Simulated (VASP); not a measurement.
# Al2O3: single point with LDA

The system is Al2O3.

```
Al O
1.0
     1.49411    0.86262    5.71797
    -1.49411    0.86262    5.71797
     0.00000   -1.72524    5.71797
Al O
2 3
Direct
  0.77553 0.82285 0.84017
  0.30666 0.30666 0.30666
  0.97186 0.97186 0.97186
  0.41789 0.41789 0.41789
  0.19357 0.19357 0.19357
```

This cell differs from its parent crystal: atom 1 (Al) moved by (-0.100, +0.100) A along [1 1 0] and z.

| Quantity | Value |
| --- | --- |
| Program | VASP 6.6.1 |
| Task | single point |
| Functional | LDA |
| Potentials or basis | VASP PAW LDA potentials, release 64 (Al, O) |
| Cutoff | 600 eV |
| k mesh | 12 × 12 × 12 |
| Occupations | gaussian, width 0.05 eV |
| Spin | no spin polarisation |

```yaml
Pressure: 1.9 GPa
Largest_force: 2.451 eV/Å
Band_gap_on_the_k_mesh: 4.37 eV
```

Forces in eV/Å, atoms in the order of the input:
```
Al   0.743  0.650 -2.244
Al  -0.011 -0.010  1.088
O   -0.001 -0.003 -0.479
O   -0.098 -0.152  0.646
O   -0.633 -0.485  0.988
```

Stress tensor (GPa, compression positive):
```
 4.64  1.56 -1.81
 1.56  2.36 -1.15
-1.81 -1.15 -1.29
```

Levels at points of the mesh, in eV from the valence-band top:
```csv
k point,band 8,band 9,band 10,band 11,band 12,band 13,band 14,band 15,band 16,band 17
"(0.00, 0.00, 0.00)",-2.56,-2.28,-0.73,-0.51,0.00,4.37,7.38,8.03,12.16,12.24
"(0.50, 0.00, 0.00)",-3.16,-3.04,-2.35,-0.98,-0.90,6.71,8.18,9.42,11.33,12.35
"(0.00, 0.50, 0.00)",-3.25,-3.03,-2.45,-0.99,-0.76,6.69,8.19,9.38,11.30,12.37
"(0.00, 0.00, 0.50)",-3.31,-3.03,-2.49,-0.93,-0.77,6.69,8.21,9.37,11.31,12.36
"(0.50, 0.50, 0.00)",-3.05,-2.84,-2.22,-1.26,-1.06,6.60,7.93,9.28,11.45,12.61
"(0.50, 0.00, 0.50)",-3.01,-2.83,-2.25,-1.24,-1.08,6.60,7.90,9.26,11.48,12.59
"(0.00, 0.50, 0.50)",-2.87,-2.83,-2.27,-1.21,-1.18,6.62,7.88,9.23,11.59,12.54
"(0.50, 0.50, 0.50)",-2.25,-2.16,-1.80,-0.77,-0.54,5.86,6.38,7.64,12.27,12.27
```

Wall time 60 min on 1 thread of Intel Xeon 8259CL, on a shared host, peak memory 0.83 GiB.

Caveat: the cell differs from its parent crystal (atom 1 (Al) moved by (-0.100, +0.100) A along [1 1 0] and z); the stress differs along the axes, from -1 to 5 GPa; forces of over 1 eV/Å act on the atoms, so gaps and moduli don't describe the material at rest. A k mesh can miss the band edges.
